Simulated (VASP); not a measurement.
# P4C (Im-3m) in VASP: single point with PBE

Aim: the single point of P4C with PBE.

Everything below comes from runs of VASP 6.6.1. Logs are shortened: lines on timing, memory, paths and dates and some standing lists are left out, and cuts for length are marked.

**1. The cell of the first run**

The structure is cubic, space group Im-3m (No. 229). Conventional cell: a = 5.723 Å, b = 5.723 Å, c = 5.723 Å, α = 90.00°, β = 90.00°, γ = 90.00°. Within 3.3 Å of P (site symmetry -3m) lie 2 C at 2.48 Å and 6 P at 2.86 Å. Within 3.3 Å of C (site symmetry m-3m) lie 8 P at 2.48 Å.

The cell was generated, and may not be a known phase.

**2. Single point, PBE**

Input file INCAR:

```
  ALGO = Normal
  EDIFF = 1E-6
  ENCUT = 600
  GGA = PE
  GGA_COMPAT = False
  ISIF = 2
  ISMEAR = 0
  LASPH = True
  LCHARG = True
  LELF = True
  LREAL = False
  LVHAR = True
  LWAVE = False
  NBANDS = 20
  NELM = 120
  PREC = Accurate
  SIGMA = 0.1
```

Input file KPOINTS:

```
k-points
0
Gamma
  4 4 4
```

Input file POSCAR:

```
P4C
1.0
   -2.8612996800      2.8612996800      2.8612996800
    2.8612996800     -2.8612996800      2.8612996800
    2.8612996800      2.8612996800     -2.8612996800
P C
4 1
Direct
    0.0000000000      0.0000000000      0.5000000000
    0.5000000000      0.0000000000      0.0000000000
    0.0000000000      0.5000000000      0.0000000000
    0.5000000000      0.5000000000      0.5000000000
    0.0000000000      0.0000000000      0.0000000000
```

Potentials or basis: VASP PAW PBE potentials, release 64 (P, C).

Launch:

```bash
$ cat potpaw_PBE.64/P/POTCAR potpaw_PBE.64/C/POTCAR > POTCAR
$ mpirun -np 1 vasp_std > vasp.out
```

OUTCAR:

```text
EDIFF = 1E-6
   ENCUT = 600
   GGA = PE
   ISIF = 2
   ISMEAR = 0
   LASPH = True
   LREAL = False
   NELM = 120
   PREC = Accurate

 ion  position               nearest neighbor table
   1  0.000  0.000  0.500-   5 2.48   5 2.48   4 2.86   2 2.86   3 2.86   3 2.86   2 2.86   4 2.86

   2  0.500  0.000  0.000-   5 2.48   5 2.48   4 2.86   1 2.86   4 2.86   3 2.86   1 2.86   3 2.86

   3  0.000  0.500  0.000-   5 2.48   5 2.48   4 2.86   1 2.86   2 2.86   1 2.86   4 2.86   2 2.86

   4  0.500  0.500  0.500-   5 2.48   5 2.48   3 2.86   1 2.86   2 2.86   3 2.86   1 2.86   2 2.86

   5  0.000  0.000  0.000-   1 2.48   2 2.48   3 2.48   4 2.48   1 2.48   3 2.48   2 2.48   4 2.48

  LATTYP: Found a body centered cubic cell.
 ALAT       =     5.7225993600

  Lattice vectors:

 A1 = (  -2.8612996800,   2.8612996800,   2.8612996800)
 A2 = (   2.8612996800,  -2.8612996800,   2.8612996800)
 A3 = (   2.8612996800,   2.8612996800,  -2.8612996800)

Analysis of symmetry for initial positions (statically):
=====================================================================
 Subroutine PRICEL returns:
 Original cell was already a primitive cell.

 Routine SETGRP: Setting up the symmetry group for a
 body centered cubic supercell.

 Subroutine GETGRP returns: Found 48 space group operations
 (whereof 48 operations were pure point group operations)
 out of a pool of 48 trial point group operations.

The static configuration has the point symmetry O_h .

Analysis of symmetry for dynamics (positions and initial velocities):
=====================================================================
 Subroutine PRICEL returns:
 Original cell was already a primitive cell.

 Routine SETGRP: Setting up the symmetry group for a
 body centered cubic supercell.

 Subroutine GETGRP returns: Found 48 space group operations
 (whereof 48 operations were pure point group operations)
 out of a pool of 48 trial point group operations.

The dynamic configuration has the point symmetry O_h .

 Subroutine INISYM returns: Found 48 space group operations
 (whereof 48 operations are pure point group operations),
 and found     1 'primitive' translations

----------------------------------------------------------------------------------------

                                     Primitive cell

  volume of cell :      93.7023

  direct lattice vectors                    reciprocal lattice vectors
    -2.861299680  2.861299680  2.861299680     0.000000000  0.174745764  0.174745764
     2.861299680 -2.861299680  2.861299680     0.174745764  0.000000000  0.174745764
     2.861299680  2.861299680 -2.861299680     0.174745764  0.174745764  0.000000000

  length of vectors
     4.955916421  4.955916421  4.955916421     0.247127830  0.247127830  0.247127830

  position of ions in fractional coordinates (direct lattice)
     0.000000000  0.000000000  0.500000000
     0.500000000  0.000000000  0.000000000
     0.000000000  0.500000000  0.000000000
     0.500000000  0.500000000  0.500000000
     0.000000000  0.000000000  0.000000000

  ion indices of the primitive-cell ions
   primitive index   ion index
                 1           1
                 2           2
                 3           3
                 4           4
                 5           5

----------------------------------------------------------------------------------------

 KPOINTS: k-points

Automatic generation of k-mesh.
 Grid dimensions read from file:
 generate k-points for:    4    4    4

 Generating k-lattice:

  Cartesian coordinates                     Fractional coordinates (reciprocal lattice)
     0.000000000  0.043686441  0.043686441     0.250000000  0.000000000  0.000000000
     0.043686441  0.000000000  0.043686441     0.000000000  0.250000000  0.000000000
     0.043686441  0.043686441  0.000000000     0.000000000  0.000000000  0.250000000

  Length of vectors
     0.061781958  0.061781958  0.061781958

  Shift w.r.t. Gamma in fractional coordinates (k-lattice)
     0.000000000  0.000000000  0.000000000

 Subroutine IBZKPT returns following result:
 ===========================================

 Found      8 irreducible k-points:

 Following reciprocal coordinates:
            Coordinates               Weight
  0.000000  0.000000  0.000000      1.000000
  0.250000  0.000000  0.000000     12.000000
  0.500000  0.000000  0.000000      6.000000
  0.250000  0.250000  0.000000     24.000000
  0.250000  0.250000  0.250000      2.000000
 -0.250000  0.250000  0.250000      6.000000
  0.500000  0.500000  0.250000     12.000000
  0.500000  0.500000  0.500000      1.000000
   k-points           NKPTS =      8   k-points in BZ     NKDIM =      8   number of bands    NBANDS=     20
   number of dos      NEDOS =    301   number of ions     NIONS =      5
   total plane-waves  NPLWV =  64000
   dimension x,y,z NGX =    40 NGY =   40 NGZ =   40
   dimension x,y,z NGXF=    80 NGYF=   80 NGZF=   80
   ions per type =               4   1
   NGX,Y,Z   is equivalent  to a cutoff of  13.42, 13.42, 13.42 a.u.
   NGXF,Y,Z  is equivalent  to a cutoff of  26.84, 26.84, 26.84 a.u.
 SYSTEM =  unknown system
   PREC   = accura    normal or accurate (medium, high low for compatibility)
   ISTART =      0    job   : 0-new  1-cont  2-samecut
   ICHARG =      2    charge: 1-file 2-atom 10-const
   ISPIN  =      1    spin polarized calculation?
   LNONCOLLINEAR =      F non collinear calculations
   LSORBIT =      F    spin-orbit coupling
   LASPH  =      T    aspherical Exc in radial PAW
   ENCUT  =  600.0 eV  44.10 Ry    6.64 a.u.   9.90  9.90  9.90*2*pi/ulx,y,z
   NELM   =    120;   NELMIN=  2; NELMDL= -5     # of ELM steps
   EDIFF  = 0.1E-05   stopping-criterion for ELM
   LREAL  =      F    real-space projection
   EDIFFG = 0.1E-04   stopping-criterion for IOM
   NSW    =      0    number of steps for IOM
   IBRION =     -1    ionic relax: 0-MD 1-quasi-New 2-CG
   NFREE  =      0    steps in history (QN), initial steepest desc. (CG)
   ISIF   =      2    stress and relaxation
   ISYM   =      2    0-nonsym 1-usesym 2-fastsym
   POTIM  = 0.5000    time-step for ionic-motion
   TEBEG  =    0.0;   TEEND  =   0.0 temperature during run
   PSTRESS=    0.0 pullay stress
   NELECT =      24.0000    total number of electrons
   NUPDOWN=      -1.0000    fix difference up-down
   EMIN   =  10.00;   EMAX   =-10.00  energy-range for DOS
   EFERMI =   0.00;   METHOD = LEGACY
   ISMEAR =     0;   SIGMA  =   0.10  broadening in eV -4-tet -1-fermi 0-gaus
   EFERMI_NEDOS =   21; number of points for ismear=-14 and -15
   IALGO  =     38    algorithm
   IMIX   =      4    mixing-type and parameters
     AMIX     =   0.40;   BMIX     =  1.00
     AMIX_MAG =   1.60;   BMIX_MAG =  1.00
  volume/ion in A,a.u.               =      18.74       126.47
  Fermi-wavevector in a.u.,A,eV,Ry     =   1.039669  1.964690 14.706705  1.080912
  Thomas-Fermi vector in A             =   2.174210
   LORBIT       =      0    0 simple, 1 ext, 2 COOP (PROOUT), +10 PAW based schemes
   GGA     = PE    functional components
   LHFCALC =     F    Hartree Fock is set to
   AEXX    =    0.0000 exact exchange contribution
   IVDW    =     0    specifies the selected vdW correction
   LEPSILON=     F    determine dielectric tensor
   LRPA    =     F    only Hartree local field effects (RPA)
 non-spin polarized calculation
 Gauss-broadening in eV      SIGMA  =   0.10
  energy-cutoff  :      600.00
  volume of cell :       93.70
 maximum number of plane-waves:      3151
   NGX = 19   NGY = 19   NGZ = 19

 number of electron      24.0000002 magnetization

 Free energy of the ion-electron system (eV)
  ---------------------------------------------------
  ext. energy  EPLUGINS =         0.00000000
  ---------------------------------------------------
  free energy    TOTEN  =       -23.11234480 eV

  energy without entropy =      -23.07390441  energy(sigma->0) =      -23.09312460

 E-fermi :   4.9814     XC(G=0):  -9.8416

 val. band max:        4.9137567728   @ k =   0.5000   0.5000   0.5000
 cond. band min:       4.9904985735   @ k =   0.5000   0.5000   0.2500
 fundamental gap:      0.0767418007
 Fermi energy:         4.9813721880

 k-point     1 :       0.0000    0.0000    0.0000
  band No.  band energies     occupation
      1      -8.8921      2.00000
      2      -3.2530      2.00000
      3      -3.2530      2.00000
      4      -3.2530      2.00000
      5      -2.3082      2.00000
      6      -0.4632      2.00000
[... 12 lines left out ...]
     19      10.2607      0.00000
     20      10.6581      0.00000

 k-point     2 :       0.2500    0.0000    0.0000
  band No.  band energies     occupation
      1      -8.4555      2.00000
      2      -4.7685      2.00000
      3      -3.8317      2.00000
      4      -3.5529      2.00000
      5      -2.6966      2.00000
      6      -0.3982      2.00000
[... 12 lines left out ...]
     19       9.6435      0.00000
     20       9.6548      0.00000

 k-point     3 :       0.5000    0.0000    0.0000
  band No.  band energies     occupation
      1      -7.5934      2.00000
      2      -6.3466      2.00000
      3      -4.2115      2.00000
      4      -3.7974      2.00000
      5      -2.7908      2.00000
      6      -0.3679      2.00000
[... 12 lines left out ...]
     19      10.2461      0.00000
     20      10.3456      0.00000

 k-point     4 :       0.2500    0.2500    0.0000
  band No.  band energies     occupation
      1      -7.6927      2.00000
      2      -5.7182      2.00000
      3      -5.2057      2.00000
      4      -3.6848      2.00000
      5      -2.5367      2.00000
      6       0.8176      2.00000
[... 12 lines left out ...]
     19       8.6137      0.00000
     20      10.2205      0.00000

 k-point     5 :       0.2500    0.2500    0.2500
  band No.  band energies     occupation
      1      -7.2875      2.00000
      2      -5.4343      2.00000
      3      -5.4343      2.00000
      4      -5.4343      2.00000
      5      -1.4573      2.00000
      6       2.0101      2.00000
[... 12 lines left out ...]
     19       8.4511      0.00000
     20       8.4511      0.00000

 k-point     6 :      -0.2500    0.2500    0.2500
  band No.  band energies     occupation
      1      -8.0278      2.00000
      2      -4.9318      2.00000
      3      -4.9318      2.00000
      4      -3.9917      2.00000
      5      -2.3568      2.00000
      6       0.4076      2.00000
[... 12 lines left out ...]
     19       9.3124      0.00000
     20       9.5953      0.00000

 k-point     7 :       0.5000    0.5000    0.2500
  band No.  band energies     occupation
      1      -7.1655      2.00000
      2      -6.1188      2.00000
      3      -5.3783      2.00000
      4      -4.1664      2.00000
      5      -2.0321      2.00000
      6       0.3205      2.00000
[... 12 lines left out ...]
     19       8.8165      0.00000
     20       9.1619      0.00000

 k-point     8 :       0.5000    0.5000    0.5000
  band No.  band energies     occupation
      1      -6.0346      2.00000
      2      -5.8466      2.00000
      3      -5.8466      2.00000
      4      -5.8466      2.00000
      5      -0.7788      2.00000
      6      -0.3862      2.00000
[... 12 lines left out ...]
     19       9.0703      0.00000
     20       9.0703      0.00000

------------------------ aborting loop because EDIFF is reached ----------------------------------------

  FORCE on cell =-STRESS in cart. coord.  units (eV):
  Direction    XX          YY          ZZ          XY          YZ          ZX
  --------------------------------------------------------------------------------------
  -------------------------------------------------------------------------------------
  Total       -9.6845398     -9.6845398     -9.6845398      0.0000000      0.0000000      0.0000000
  in kB     -165.5920726   -165.5920726   -165.5920726      0.0000000      0.0000000      0.0000000
  external PRESSURE =    -165.5920726 kB  Pullay stress =       0.0000000 kB

 VOLUME and BASIS-vectors are now :
 -----------------------------------------------------------------------------
  energy-cutoff  :      600.00
  volume of cell :       93.70
      direct lattice vectors                 reciprocal lattice vectors
    -2.861299680  2.861299680  2.861299680     0.000000000  0.174745764  0.174745764
     2.861299680 -2.861299680  2.861299680     0.174745764  0.000000000  0.174745764
     2.861299680  2.861299680 -2.861299680     0.174745764  0.174745764  0.000000000

 POSITION                                       TOTAL-FORCE (eV/Angst)
 -----------------------------------------------------------------------------------
      1.43065      1.43065     -1.43065         0.000000      0.000000     -0.000000
     -1.43065      1.43065      1.43065         0.000000     -0.000000      0.000000
      1.43065     -1.43065      1.43065        -0.000000     -0.000000     -0.000000
      1.43065      1.43065      1.43065        -0.000000     -0.000000      0.000000
      0.00000      0.00000      0.00000         0.000000      0.000000     -0.000000
 -----------------------------------------------------------------------------------
    total drift:                                0.000000     -0.000000      0.000000

  FREE ENERGIE OF THE ION-ELECTRON SYSTEM (eV)
  ---------------------------------------------------
  free  energy   TOTEN  =       -23.1123448006 eV

  energy  without entropy=      -23.0739044060  energy(sigma->0) =      -23.09312460
```

It took 29 s on 1 thread of Intel Xeon 8481C, shared host; peak memory 0.23 GiB.

What came out:

```
Free energy            : -23.1123 eV
Pressure               : -16.6 GPa
Band gap on the k mesh : zero (bands 12 and 13 overlap by 2.40 eV)
```

Levels at points of the mesh, in eV from the Fermi level:
| k point | band 9 | band 10 | band 11 | band 12 | band 13 | band 14 | band 15 | band 16 |
| --- | --- | --- | --- | --- | --- | --- | --- | --- |
| (0.00, 0.00, 0.00) | -3.38 | -3.38 | -3.38 | 1.65 | 1.65 | 1.65 | 3.03 | 3.03 |
| (0.50, 0.00, 0.00) | -1.56 | -1.50 | -1.16 | -0.20 | 0.10 | 0.18 | 0.63 | 0.86 |
| (0.50, 0.50, 0.50) | -1.91 | -1.91 | -0.07 | -0.07 | -0.07 | 0.25 | 3.75 | 3.75 |

Caveat: the k points lie up to 0.39 Å⁻¹ apart, too coarse for converged energies and pressures of a metal.

The gap in the log of VASP goes by the Fermi energy; the results here count the filled bands.